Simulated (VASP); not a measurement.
# WSeS in VASP: a series of runs, part 2 of 2

VASP 6.6.1. The steps go on from the part before.

## Step 4: Single point, PBE+D3(BJ) (layers slid over each other)

File INCAR:

```
SYSTEM = WSeS
  PREC = Accurate
  ENCUT = 400
  EDIFF = 1E-6
  ISMEAR = 0
  SIGMA = 0.05
  LREAL = .FALSE.
  LASPH = .TRUE.
  NELM = 120
  ALGO = Normal
  ISIF = 2
  LWAVE = .FALSE.
  LCHARG = .FALSE.
  LDIPOL = .TRUE.
  IDIPOL = 3
  DIPOL = 0.5 0.5 0.391
  GGA = PE
  IVDW = 12
  NBANDS = 35
  GGA_COMPAT = .FALSE.
  NELMDL = -8
```

File KPOINTS:

```
Automatic mesh
0
G
  9 9 1
  0 0 0
```

File POSCAR:

```
WSeS
1.0
    3.2215140544      0.0000000000      0.0000000000
   -1.6107570272      2.7899130098      0.0000000000
    0.0000000000      0.0000000000     24.0220193920
W S Se
2 2 2
Direct
    0.0000000000      0.0000000000      0.2588655007
    1.0000000000      1.5000000000      0.5286600417
    0.3333333333      0.6666666667      0.3230789872
    0.6666666667      0.8333333333      0.5928735282
    0.3333333333      0.6666666667      0.1873281312
    0.6666666667      0.8333333333      0.4571226722
```

Potentials or basis: VASP PAW PBE potentials, release 64 (W_sv, S, Se).

On the command line:

```
$ cat potpaw_PBE.64/W_sv/POTCAR potpaw_PBE.64/S/POTCAR potpaw_PBE.64/Se/POTCAR > POTCAR
$ mpirun -np 1 vasp_std > vasp.out
```

OUTCAR:

```text
SYSTEM = WSeS
   PREC = Accurate
   ENCUT = 400
   EDIFF = 1E-6
   ISMEAR = 0
   LREAL = .FALSE.
   LASPH = .TRUE.
   NELM = 120
   ISIF = 2
   GGA = PE
   IVDW = 12
   NELMDL = -8
 IVDW          = 12

 ion  position               nearest neighbor table
   1  0.000  0.000  0.259-   3 2.42   3 2.42   3 2.42   5 2.53   5 2.53   5 2.53
   2  0.000  0.500  0.529-   4 2.42   4 2.42   4 2.42   6 2.53   6 2.53   6 2.53
   3  0.333  0.667  0.323-   1 2.42   1 2.42   1 2.42
   4  0.667  0.833  0.593-   2 2.42   2 2.42   2 2.42
   5  0.333  0.667  0.187-   1 2.53   1 2.53   1 2.53
   6  0.667  0.833  0.457-   2 2.53   2 2.53   2 2.53

  LATTYP: Found a hexagonal cell.
 ALAT       =     3.2215140544
 C/A-ratio  =     7.4567482824

  Lattice vectors:

 A1 = (   3.2215140544,   0.0000000000,   0.0000000000)
 A2 = (  -1.6107570272,   2.7899130098,   0.0000000000)
 A3 = (   0.0000000000,   0.0000000000,  24.0220193920)

Analysis of symmetry for initial positions (statically):
=====================================================================
 Subroutine PRICEL returns:
 Original cell was already a primitive cell.

 Routine SETGRP: Setting up the symmetry group for a
 hexagonal supercell.

 Subroutine GETGRP returns: Found  2 space group operations
 (whereof  2 operations were pure point group operations)
 out of a pool of 24 trial point group operations.

The static configuration has the point symmetry C_1h.

Analysis of symmetry for dynamics (positions and initial velocities):
=====================================================================
 Subroutine PRICEL returns:
 Original cell was already a primitive cell.

 Routine SETGRP: Setting up the symmetry group for a
 hexagonal supercell.

 Subroutine GETGRP returns: Found  2 space group operations
 (whereof  2 operations were pure point group operations)
 out of a pool of 24 trial point group operations.

The dynamic configuration has the point symmetry C_1h.

 Subroutine INISYM returns: Found  2 space group operations
 (whereof  2 operations are pure point group operations),
 and found     1 'primitive' translations

[... 133 lines left out ...]
 Gauss-broadening in eV      SIGMA  =   0.05
  energy-cutoff  :      400.00
  volume of cell :      215.90
 maximum number of plane-waves:      3945
 NGX is ok and might be reduce to    24
   NGX = 11   NGY = 11   NGZ = 79

 dipolmoment           0.000000      0.000000     -0.000026 electrons x Angstroem

 number of electron      52.0000002 magnetization

 dipolmoment           0.000000      0.000000      0.066314 electrons x Angstroem

 Free energy of the ion-electron system (eV)
  ---------------------------------------------------
  ext. energy  EPLUGINS =         0.00000000
  ---------------------------------------------------
  free energy    TOTEN  =       -45.13754041 eV

  energy without entropy =      -45.13754041  energy(sigma->0) =      -45.13754041

 E-fermi :   1.4225     XC(G=0):  -6.1785

 val. band max:        1.1617279741   @ k =   0.0000   0.0000   0.0000
 cond. band min:       2.3099337817   @ k =   0.3333   0.3333   0.0000
 fundamental gap:      1.1482058076
 Fermi energy:         1.4224621770

 k-point     1 :       0.0000    0.0000    0.0000
  band No.  band energies     occupation
      1     -73.4918      2.00000
      2     -72.8609      2.00000
      3     -37.7450      2.00000
      4     -37.5844      2.00000
      5     -37.5843      2.00000
      6     -37.1121      2.00000
[... 901 lines left out ...]
     34       6.0837      0.00000
     35       6.4267      0.00000

 [... further k-points ...]

------------------------ aborting loop because EDIFF is reached ----------------------------------------

 vacuum level on the upper side and lower side of the slab       (xc-potential included)         0.499        -0.768

 Edisp (eV)   -2.26920

 E8    (eV) :    -1.0151

  FORCE on cell =-STRESS in cart. coord.  units (eV):
  Direction    XX          YY          ZZ          XY          YZ          ZX
  --------------------------------------------------------------------------------------
  -------------------------------------------------------------------------------------
  Total      -0.13583    -0.13646     0.16415     0.00054     0.20865     0.36139
  in kB      -1.00800    -1.01263     1.21811     0.00401     1.54836     2.68184
  external pressure =       -0.27 kB  Pullay stress =        0.00 kB

 VOLUME and BASIS-vectors are now :
 -----------------------------------------------------------------------------
  energy-cutoff  :      400.00
  volume of cell :      215.90
      direct lattice vectors                 reciprocal lattice vectors
     3.221514054  0.000000000  0.000000000     0.310413049  0.179217057  0.000000000
    -1.610757027  2.789913010  0.000000000     0.000000000  0.358434115  0.000000000
     0.000000000  0.000000000 24.022019392     0.000000000  0.000000000  0.041628474

 POSITION                                       TOTAL-FORCE (eV/Angst)
 -----------------------------------------------------------------------------------
      0.00000      0.00000      6.21847        -0.029185     -0.016850      0.070885
     -0.80538      1.39496     12.69948         0.030965      0.017877      0.029290
     -0.00000      1.85994      7.76101        -0.062830     -0.036275     -0.093173
      0.80538      2.32493     14.24202        -0.003332     -0.001924     -0.000160
     -0.00000      1.85994      4.50000         0.003340      0.001928     -0.035691
      0.80538      2.32493     10.98101         0.061043      0.035243      0.028848
 -----------------------------------------------------------------------------------
    total drift:                               -0.000034     -0.000020      0.000007

  FREE ENERGIE OF THE ION-ELECTRON SYSTEM (eV)
  ---------------------------------------------------
  free  energy   TOTEN  =       -47.4067407156 eV

  energy  without entropy=      -47.4067407156  energy(sigma->0) =      -47.40674072

 vacuum level on the upper side and lower side of the slab         6.849         5.522
```

It took 7.2 min on 1 thread of Intel Xeon 8259CL, shared host; peak memory 0.37 GiB.

Results:

```yaml
Free_energy: -47.4067 eV
Largest_force: 0.118 eV/Å
Band_gap_on_the_k_mesh: 1.15 eV (least direct gap 1.18 eV)
Dispersion_energy_per_atom: -0.378 eV
```

Forces in eV/Å, atoms in the order of the input:
```
W   -0.029 -0.017  0.071
W    0.031  0.018  0.029
S   -0.063 -0.036 -0.093
S   -0.003 -0.002  0.000
Se   0.003  0.002 -0.036
Se   0.061  0.035  0.029
```

Levels at points of the mesh, in eV from the valence-band top:
```tsv
k point	band 22	band 23	band 24	band 25	band 26	band 27	band 28	band 29	band 30	band 31
(0.00, 0.00, 0.00)	-1.88	-1.25	-1.25	-0.68	0.00	2.28	2.29	2.56	2.56	2.94
```

Caveat: the cell differs from its parent crystal (layers slid over each other); spin-orbit coupling is left out, which moves the levels of the heavy elements.

## Step 5: The runs side by side

| cell | gap on the mesh (eV) | largest force (eV/Å) |
| --- | --- | --- |
| as given, atomic positions A | 1.17 | 0.09 |
| as given, atomic positions B | 1.15 | 0.13 |
| as given, atomic positions C | 1.15 | 0.12 |

Alike in all rows: task single point; level PBE+D3(BJ); potentials or basis VASP PAW PBE potentials, release 64 (W_sv, S, Se); no spin polarisation; k mesh 9 × 9 × 1; cutoff (eV) 400; smearing gaussian 0.05 eV.

Caveats: spin-orbit coupling is left out, which moves the levels of the heavy elements.

Absolute energies hang on the potentials; compare differences alone.
